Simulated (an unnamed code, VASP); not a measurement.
# Pd in VASP and in the unnamed code

The input POSCAR:

```
Pd
1.0
    0.0000000000      1.9374878943      1.9374878943
    1.9374878943      0.0000000000      1.9374878943
    1.9374878943      1.9374878943      0.0000000000
Pd
1
Direct
    0.0000000000      0.0000000000      0.0000000000
```

INCAR.step1

```
PREC = Accurate
ENCUT = 550
ISMEAR = 0
SIGMA = 0.1
LREAL = F
LASPH = T
NELM = 120
NBANDS = 11
GGA = PE
ALGO = Normal
EDIFF = 1E-5
LWAVE = T
LCHARG = F
GGA_COMPAT = F
```

File INCAR.step2:

```
PREC = Accurate
ENCUT = 550
EDIFF = 1E-6
ISMEAR = 0
SIGMA = 0.1
LREAL = F
LASPH = T
NELM = 120
ALGO = Normal
ISIF = 2
LWAVE = F
LCHARG = T
METAGGA = R2SCAN
LMIXTAU = T
LELF = T
LVHAR = T
NBANDS = 11
ISTART = 1
GGA_COMPAT = F
```

Contents of KPOINTS:

```
Automatic mesh
0
Gamma
  18 18 18
```

Input for the unnamed code:

```yaml
crystal:
  lattice:
    - [0.0, 1.9374878943, 1.9374878943]
    - [1.9374878943, 0.0, 1.9374878943]
    - [1.9374878943, 1.9374878943, 0.0]
  atoms:
    - { symbol: Pd, position: [0.0, 0.0, 0.0] }
basis:
  ecutwfc: 500
kpoints:
  mp_grid: { grid: [18, 18, 18] }
  band_path:
    path:
      - [0.0, 0.0, 0.0]
      - [0.5, 0.0, 0.5]
      - [0.625, 0.25, 0.625]
      - [0.375, 0.375, 0.75]
      - [0.5, 0.5, 0.5]
      - [0.5, 0.25, 0.75]
      - [0.22222222, -0.5, -0.27777778]
      - [0.0, 0.0, 0.16666667]
    npoints: 1
hamiltonian:
  xc: r2scan
scf:
  occupations: { method: gaussian, width: 0.1 }
  n_extra_bands: 4
output:
  forces: true
  stress: true
  eigenvalues: true
  write_density: true
  write_potential: true
  elf: true
  volumetric_format: npy
```

Alike in both runs: task single point; functional r2SCAN; k mesh 18 × 18 × 18; occupations gaussian, width 0.1 eV; no spin polarisation.

|  | VASP | unnamed code |
| --- | --- | --- |
| version | VASP 6.6.1 | unnamed code |
| potentials or method | VASP PAW PBE potentials, release 64 (Pd) | scalar-relativistic, plane waves, PAW |
| plane-wave cutoff (eV) | 550 | 500 |
| valence electrons in the cell | 10 | 18 |

The unnamed code gave:

```
gap on the k mesh at the Fermi level (eV) : none
pressure (GPa)                            : 5.0
```

Estimate VASP's values.

gap on the k mesh at the Fermi level (eV): none; pressure (GPa): 5.7.

VASP's potentials were made for PBE, not for r2SCAN. A gap of «none» marks a metal or a gap that the smearing closes. VASP's potentials hold 10 valence electrons a cell and the unnamed code's 18, so a difference there can come from the potentials and not from the codes.

Time and hardware:

|  | VASP | unnamed code |
| --- | --- | --- |
| wall time | not given | 9.3 s |
| run on | 1 core | 1 thread |
| processor | AMD EPYC (Zen 3) | Intel Xeon at 2.7 GHz |
| launch command | `mpirun -np 1 vasp_std > vasp.out` | `dft run input.yaml --threads 1 --pin off --max-ram 2560MiB --backend cpu --events-out ev --progress --plain --runs-dir out` |

Each time is that of a single run on a host shared with other jobs, which can slow it. A run may also have computed things that aren't shown. The unnamed code was a development build.
